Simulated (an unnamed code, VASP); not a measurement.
# PtSe2: VASP beside the unnamed code

```
Pt Se
1.0
     3.73982    0.00000    0.00000
    -1.86991    3.20671    0.00000
     0.00000    0.00000   30.06206
Pt Se
1 2
Cartesian
  0.0000 0.0000 9.0000
  0.0000 2.1443 10.3085
  1.8699 1.0624 7.6915
```

Change from the starting cell: uniaxial_x strain +1.0%.

Alike in both runs: task single point; functional r2SCAN; k mesh 12 × 12 × 1; no spin polarisation.

```csv
,VASP,unnamed code
version,VASP 6.6.1,unnamed code
potentials or method,"VASP PAW PBE potentials, release 64 (Pt, Se)","plane waves, PAW"
plane-wave cutoff (eV),520,500
occupations,"gaussian, width 0.01 eV",fixed
valence electrons in the cell,22,50
```

|  | VASP | unnamed code | unnamed code less VASP |
| --- | --- | --- | --- |
| gap on the k mesh at the Fermi level (eV) | 1.58 | 1.59 | +0.011 |
| rms of the force components (eV/Å) | 0.004 | 0.000 | -0.0041 |

VASP's potentials were made for PBE, not for r2SCAN. Atom by atom the forces differ by 0.004 eV/Å (rms over components). VASP's potentials hold 22 valence electrons a cell and the unnamed code's 50, so a difference there can come from the potentials and not from the codes.

Spin-orbit coupling is off throughout.

Cost of the runs:

|  | VASP | unnamed code |
| --- | --- | --- |
| wall time | not given | 25 s |
| run on | 1 core | 2 threads |
| processor | Intel Xeon 8259CL | AMD EPYC 7R13 (Zen 3) |
| launch command | `mpirun -np 1 vasp_std > vasp.out` | `dft run input.yaml --threads 2 --pin off --max-ram 20275MiB --backend cpu --events-out ev --progress --plain --runs-dir out` |

Each run was timed once on a shared host, so it is rough. A run may also have computed things that aren't shown. The unnamed code was a development build.
